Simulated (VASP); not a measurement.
# MoH3 in VASP: a series of runs

MoH3 is run at these levels: PBE; tasks: relaxation of cell and atoms.

Program: VASP 6.6.1. These are calculated values, not measurements. Logs are shortened: lines on timing, memory, paths and dates and some standing lists are left out, and cuts for length are marked.

**1. The cell of the first run**

The structure is hexagonal, space group P6_3/mmc (No. 194). The conventional cell has a = 4.708 Å, b = 4.708 Å, c = 3.736 Å, α = 90.00°, β = 90.00°, γ = 120.00°. H (site symmetry mm2) has 4 Mo at 2.30 to 2.35 Å and 8 H at 2.32 to 2.37 Å within 3.0 Å. Mo (site symmetry -6m2) has 12 H at 2.30 to 2.35 Å within 3.0 Å.

The cell was generated, and may not be a known phase.

**2. Relaxation of cell and atoms, PBE**

File INCAR:

```
SYSTEM = MoH3
PREC = Accurate ; ENCUT = 500
EDIFF = 1E-7 ; ISMEAR = 0
SIGMA = 0.15 ; LREAL = .False.
LASPH = .True. ; NELM = 120
ALGO = Normal ; ISIF = 3
LWAVE = .False. ; LCHARG = .False.
GGA = PE ; IBRION = 2
NSW = 36 ; EDIFFG = -0.08
GGA_COMPAT = .False. ; NELMIN = 4
```

File KPOINTS:

```
Automatic mesh
0
Gamma
  3 3 3
  0 0 0
```

File POSCAR:

```
MoH3
1.0
    4.7078920800      0.0000000000      0.0000000000
   -2.3539460400      4.0771541400      0.0000000000
    0.0000000000      0.0000000000      3.7356272400
H Mo
6 2
Direct
    0.1679669900      0.3359339800      0.2500000000
    0.6640660200      0.8320330100      0.2500000000
    0.1679669900      0.8320330100      0.2500000000
    0.8320330100      0.6640660200      0.7500000000
    0.3359339800      0.1679669900      0.7500000000
    0.8320330100      0.1679669900      0.7500000000
    0.3333333300      0.6666666700      0.7500000000
    0.6666666700      0.3333333300      0.2500000000
```

Potentials or basis: VASP PAW PBE potentials, release 64 (H, Mo_sv).

Launch:

```console
$ cat potpaw_PBE.64/H/POTCAR potpaw_PBE.64/Mo_sv/POTCAR > POTCAR
$ mpirun -np 1 vasp_std > vasp.out
```

OUTCAR:

```text
SYSTEM = MoH3
   PREC = Accurate
   ENCUT = 500
   EDIFF = 1E-7
   ISMEAR = 0
   LREAL = .False.
   LASPH = .True.
   NELM = 120
   ISIF = 3
   GGA = PE
   IBRION = 2
   NSW = 36
   EDIFFG = -0.08
   NELMIN = 4

 ion  position               nearest neighbor table
   1  0.168  0.336  0.250-
   2  0.664  0.832  0.250-
   3  0.168  0.832  0.250-
   4  0.832  0.664  0.750-
   5  0.336  0.168  0.750-
   6  0.832  0.168  0.750-
   7  0.333  0.667  0.750-   8 3.30   8 3.30   8 3.30   8 3.30   8 3.30   8 3.30
   8  0.667  0.333  0.250-   7 3.30   7 3.30   7 3.30   7 3.30   7 3.30   7 3.30

  LATTYP: Found a hexagonal cell.
 ALAT       =     4.7078920800
 C/A-ratio  =     0.7934819186

  Lattice vectors:

 A1 = (   4.7078920800,   0.0000000000,   0.0000000000)
 A2 = (  -2.3539460400,   4.0771541400,   0.0000000000)
 A3 = (   0.0000000000,   0.0000000000,   3.7356272400)

Analysis of symmetry for initial positions (statically):
=====================================================================
 Subroutine PRICEL returns:
 Original cell was already a primitive cell.

 Routine SETGRP: Setting up the symmetry group for a
 hexagonal supercell.

 Subroutine GETGRP returns: Found 24 space group operations
 (whereof 12 operations were pure point group operations)
 out of a pool of 24 trial point group operations.

The static configuration has the point symmetry D_3d.
 The point group associated with its full space group is D_6h.

Analysis of symmetry for dynamics (positions and initial velocities):
=====================================================================
 Subroutine PRICEL returns:
 Original cell was already a primitive cell.

 Routine SETGRP: Setting up the symmetry group for a
 hexagonal supercell.

 Subroutine GETGRP returns: Found 24 space group operations
 (whereof 12 operations were pure point group operations)
 out of a pool of 24 trial point group operations.

The dynamic configuration has the point symmetry D_3d.
 The point group associated with its full space group is D_6h.

 Subroutine INISYM returns: Found 24 space group operations
 (whereof 12 operations are pure point group operations),
 and found     1 'primitive' translations

----------------------------------------------------------------------------------------

                                     Primitive cell

  volume of cell :      71.7046

  direct lattice vectors                    reciprocal lattice vectors
[... 69 lines left out ...]
   NGXF,Y,Z  is equivalent  to a cutoff of  25.42, 25.42, 24.92 a.u.
 SYSTEM =  MoH3
   PREC   = accura    normal or accurate (medium, high low for compatibility)
   ISTART =      0    job   : 0-new  1-cont  2-samecut
   ICHARG =      2    charge: 1-file 2-atom 10-const
   ISPIN  =      1    spin polarized calculation?
   LNONCOLLINEAR =      F non collinear calculations
   LSORBIT =      F    spin-orbit coupling
   LASPH  =      T    aspherical Exc in radial PAW
   ENCUT  =  500.0 eV  36.75 Ry    6.06 a.u.   8.58  8.58  6.81*2*pi/ulx,y,z
   NELM   =    120;   NELMIN=  4; NELMDL= -5     # of ELM steps
   EDIFF  = 0.1E-06   stopping-criterion for ELM
   LREAL  =      F    real-space projection
   EDIFFG = -.8E-01   stopping-criterion for IOM
   NSW    =     36    number of steps for IOM
   IBRION =      2    ionic relax: 0-MD 1-quasi-New 2-CG
   NFREE  =      1    steps in history (QN), initial steepest desc. (CG)
   ISIF   =      3    stress and relaxation
   ISYM   =      2    0-nonsym 1-usesym 2-fastsym
   POTIM  = 0.5000    time-step for ionic-motion
   TEBEG  =    0.0;   TEEND  =   0.0 temperature during run
   PSTRESS=    0.0 pullay stress
   NELECT =      34.0000    total number of electrons
   NUPDOWN=      -1.0000    fix difference up-down
   EMIN   =  10.00;   EMAX   =-10.00  energy-range for DOS
   EFERMI =   0.00;   METHOD = LEGACY
   ISMEAR =     0;   SIGMA  =   0.15  broadening in eV -4-tet -1-fermi 0-gaus
   EFERMI_NEDOS =   21; number of points for ismear=-14 and -15
   IALGO  =     38    algorithm
   IMIX   =      4    mixing-type and parameters
     AMIX     =   0.40;   BMIX     =  1.00
     AMIX_MAG =   1.60;   BMIX_MAG =  1.00
  volume/ion in A,a.u.               =       8.96        60.49
  Fermi-wavevector in a.u.,A,eV,Ry     =   1.276592  2.412409 22.173236  1.629687
  Thomas-Fermi vector in A             =   2.409239
   LORBIT       =      0    0 simple, 1 ext, 2 COOP (PROOUT), +10 PAW based schemes
   GGA     = PE    functional components
   LHFCALC =     F    Hartree Fock is set to
   AEXX    =    0.0000 exact exchange contribution
   IVDW    =     0    specifies the selected vdW correction
   LEPSILON=     F    determine dielectric tensor
   LRPA    =     F    only Hartree local field effects (RPA)
 conjugate gradient relaxation of ions
 non-spin polarized calculation
 Gauss-broadening in eV      SIGMA  =   0.15
  energy-cutoff  :      500.00
  volume of cell :       71.70
 maximum number of plane-waves:      1836
 NGX is ok and might be reduce to    36

--------------------------------------- Ionic step        1  -------------------------------------------

 number of electron      34.0000007 magnetization

 Free energy of the ion-electron system (eV)
  ---------------------------------------------------
  ext. energy  EPLUGINS =         0.00000000
  ---------------------------------------------------
  free energy    TOTEN  =       -36.26936873 eV

  energy without entropy =      -36.17855874  energy(sigma->0) =      -36.22396374

------------------------ aborting loop because EDIFF is reached ----------------------------------------

  FORCE on cell =-STRESS in cart. coord.  units (eV):
  Direction    XX          YY          ZZ          XY          YZ          ZX
  --------------------------------------------------------------------------------------
  -------------------------------------------------------------------------------------
  Total      -13.4142198    -13.4142198    -20.2231786      0.0000000     -0.0000000     -0.0000000
  in kB     -299.7290497   -299.7290498   -451.8692998      0.0000000     -0.0000000     -0.0000000
  external PRESSURE =    -350.4424664 kB  Pullay stress =       0.0000000 kB
[... 239 lines left out ...]
--------------------------------------- Ionic step        7  -------------------------------------------

 number of electron      33.9999999 magnetization

 Free energy of the ion-electron system (eV)
  ---------------------------------------------------
  ext. energy  EPLUGINS =         0.00000000
  ---------------------------------------------------
  free energy    TOTEN  =       -40.28750513 eV

  energy without entropy =      -40.26139875  energy(sigma->0) =      -40.27445194

 E-fermi :   9.0885     XC(G=0): -12.1627

 val. band max:        9.0249280433   @ k =   0.0000   0.0000   0.3333
 cond. band min:       9.2303512468   @ k =   0.3333   0.0000   0.3333
 fundamental gap:      0.2054232035
 Fermi energy:         9.0885239474

 k-point     1 :       0.0000    0.0000    0.0000
  band No.  band energies     occupation
      1     -52.5372      2.00000
      2     -52.3943      2.00000
      3     -26.7560      2.00000
      4     -26.7560      2.00000
      5     -26.6853      2.00000
      6     -26.4152      2.00000
[... 174 lines left out ...]
  FREE ENERGIE OF THE ION-ELECTRON SYSTEM (eV)
  ---------------------------------------------------
  free  energy   TOTEN  =       -40.2875051316 eV

  energy  without entropy=      -40.2613987532  energy(sigma->0) =      -40.27445194

 reached required accuracy - stopping structural energy minimisation
```

OSZICAR:

```text
N       E                     dE             d eps       ncg     rms          rms(c)
DAV:   1     0.292398107292E+03    0.29240E+03   -0.20087E+04   280   0.144E+03
DAV:   2    -0.294686756730E+02   -0.32187E+03   -0.31528E+03   308   0.409E+02
DAV:   3    -0.395149251863E+02   -0.10046E+02   -0.96370E+01   354   0.671E+01
[... 76 lines left out ...]
DAV:   6    -0.402875050465E+02   -0.58098E-04   -0.23930E-04   288   0.113E-01    0.146E-02
DAV:   7    -0.402875036697E+02    0.13768E-05   -0.85308E-06   300   0.212E-02    0.739E-03
DAV:   8    -0.402875047776E+02   -0.11079E-05   -0.83247E-07   252   0.587E-03    0.163E-03
DAV:   9    -0.402875051685E+02   -0.39091E-06   -0.39599E-08   150   0.185E-03    0.648E-04
DAV:  10    -0.402875051316E+02    0.36951E-07   -0.67725E-09   150   0.828E-04
   7 F= -.40287505E+02 E0= -.40274452E+02  d E =-.283251E-01
```

It took 2.4 min on 1 thread of Intel Xeon 8481C, shared host; peak memory 0.19 GiB.

What came out:

```
Free energy                           : -40.2875 eV
Relaxed volume                        : 6.32 Å³/atom
Relaxed cell                          : a = 4.382 Å, b = 4.382 Å, c = 3.038 Å, α = 90.00°, β = 90.00°, γ = 120.00°
Space group after relaxing (to 0.1 Å) : P6_3/mmc (No. 194)
Energy gained by relaxing             : 502.3 meV/atom
Ionic steps                           : 7
Pressure after relaxing               : -1.6 GPa
Largest force after relaxing          : 0.037 eV/Å
Band gap on the k mesh                : zero (bands 17 and 18 overlap by 1.34 eV)
```

Forces in eV/Å, atoms in the order of the input:
```
H    0.000  0.037  0.000
H   -0.032 -0.018  0.000
H    0.032 -0.018  0.000
H    0.000 -0.037  0.000
H    0.032  0.018  0.000
H   -0.032  0.018  0.000
Mo   0.000  0.000  0.000
Mo   0.000  0.000  0.000
```

Stress tensor (GPa, compression positive):
```
-1.51  0.00  0.00
 0.00 -1.51  0.00
 0.00  0.00 -1.86
```

Step by step:
```tsv
step	energy change (eV)	largest force (eV/Å)	pressure (GPa)	volume (Å³)
1	0.0000	0.6218	-35.04	71.70
2	-3.5616	0.2439	-12.89	53.19
3	-3.8005	0.0172	1.01	49.27
4	-3.8032	0.0101	2.75	48.88
5	-3.9830	0.0947	5.44	48.71
6	-3.9898	0.1202	6.32	48.66
7	-4.0181	0.0366	-1.63	50.53
```

Final structure:
```
CELL_PARAMETERS angstrom
4.38235 0.00000 0.00000
-2.19117 3.79522 0.00000
0.00000 0.00000 3.03798
ATOMIC_POSITIONS crystal
H 0.17212 0.34423 0.25000
H 0.65577 0.82788 0.25000
H 0.17212 0.82788 0.25000
H 0.82788 0.65577 0.75000
H 0.34423 0.17212 0.75000
H 0.82788 0.17212 0.75000
Mo 0.33333 0.66667 0.75000
Mo 0.66667 0.33333 0.25000
```

Levels at points of the mesh, in eV from the Fermi level:
| k point | band 13 | band 14 | band 15 | band 16 | band 17 | band 18 | band 19 | band 20 | band 21 | band 22 |
| --- | --- | --- | --- | --- | --- | --- | --- | --- | --- | --- |
| (0.00, 0.00, 0.00) | -3.31 | -3.31 | -2.16 | -1.33 | -1.33 | 0.96 | 0.96 | 1.60 | 1.60 | 5.41 |

Caveat: the k points lie up to 0.69 Å⁻¹ apart in the final cell, too coarse for converged energies and pressures of a metal; the volume moved by over 15 % at a fixed basis, so the end points are rough; the relaxation stopped at a loose force limit of 0.08 eV/Å, so its end isn't a converged minimum.

**3. Relaxation of cell and atoms, PBE**

This run uses another cell than the first one, of 10.04 Å³/atom.

File INCAR:

```
PREC = Accurate
ENCUT = 500
EDIFF = 1E-7
ISMEAR = 0
SIGMA = 0.15
LREAL = F
LASPH = T
NELM = 120
ALGO = Normal
ISIF = 3
LWAVE = F
LCHARG = F
GGA = PE
IBRION = 2
NSW = 36
EDIFFG = -0.08
GGA_COMPAT = F
NELMIN = 4
```

File KPOINTS:

```
Automatic mesh
0
Gamma
  3 3 3
```

File POSCAR:

```
MoH3
1.0
    4.5961557300      0.0000000000      0.0000000000
   -2.2980778700      3.9803876200      0.0000000000
    0.0000000000      0.0000000000      4.3883780600
H Mo
6 2
Direct
    0.4237603500      0.5762396500      0.5000000000
    0.4237603500      0.8475207100      0.5000000000
    0.1524792900      0.5762396500      0.5000000000
    0.5886670700      0.4113329300      0.0000000000
    0.5886670700      0.1773341400      0.0000000000
    0.8226658600      0.4113329300      0.0000000000
    0.0000000000      0.0000000000      0.7436069600
    0.0000000000      0.0000000000      0.2563930400
```

Potentials or basis: VASP PAW PBE potentials, release 64 (H, Mo_sv).

Launch:

```console
$ cat potpaw_PBE.64/H/POTCAR potpaw_PBE.64/Mo_sv/POTCAR > POTCAR
$ mpirun -np 1 vasp_std > vasp.out
```

Run time: 6.8 min. Hardware: 1 thread of Intel Xeon 8481C, shared host; peak memory 0.21 GiB.

Results (log left out):

| Quantity | Value |
| --- | --- |
| Free energy | -37.0580 eV |
| Relaxed volume | 6.08 Å³/atom |
| Relaxed cell | a = 3.232 Å, b = 3.232 Å, c = 5.377 Å, α = 90.00°, β = 90.00°, γ = 120.00° |
| Space group after relaxing (to 0.1 Å) | P6/mmm (No. 191) |
| Pressure after relaxing | 0.1 GPa |
| Largest force after relaxing | 0.032 eV/Å |
| Band gap on the k mesh | zero (bands 17 and 18 overlap by 1.44 eV) |

Forces on the atoms (eV/Å):
```
H    0.027 -0.016  0.000
H    0.000  0.032  0.000
H   -0.027 -0.016  0.000
H   -0.006  0.004  0.000
H    0.000 -0.007  0.000
H    0.006  0.004  0.000
Mo   0.000  0.000  0.007
Mo   0.000  0.000 -0.007
```

Stress tensor (GPa, compression positive):
```
-0.51  0.00  0.00
 0.00 -0.51  0.00
 0.00  0.00  1.18
```

Final structure:
```cif
data_structure
_symmetry_space_group_name_H-M 'P 1'
_symmetry_Int_Tables_number 1
_cell_length_a 3.2323
_cell_length_b 3.2323
_cell_length_c 5.3770
_cell_angle_alpha 90.000
_cell_angle_beta 90.000
_cell_angle_gamma 120.000
_cell_volume 48.65
loop_
_atom_site_label
_atom_site_type_symbol
_atom_site_fract_x
_atom_site_fract_y
_atom_site_fract_z
_atom_site_occupancy
H1 H 0.49911 0.50089 0.50000 1
H2 H 0.49911 0.99823 0.50000 1
H3 H 0.00177 0.50089 0.50000 1
H4 H 0.50017 0.49983 0.00000 1
H5 H 0.50017 0.00034 0.00000 1
H6 H 0.99966 0.49983 0.00000 1
Mo1 Mo 0.00000 0.00000 0.75920 1
Mo2 Mo 0.00000 0.00000 0.24080 1
```

Levels at points of the mesh, in eV from the Fermi level:
```tsv
k point	band 13	band 14	band 15	band 16	band 17	band 18	band 19	band 20	band 21	band 22
(0.00, 0.00, 0.00)	-3.37	-3.37	-1.66	-1.66	-0.62	-0.62	2.14	2.14	2.71	2.71
```

Caveat: the k points lie up to 0.75 Å⁻¹ apart in the final cell, too coarse for converged energies and pressures of a metal; the volume moved by over 15 % at a fixed basis, so the end points are rough.

The gap in the log of VASP goes by the Fermi energy; the results here count the filled bands.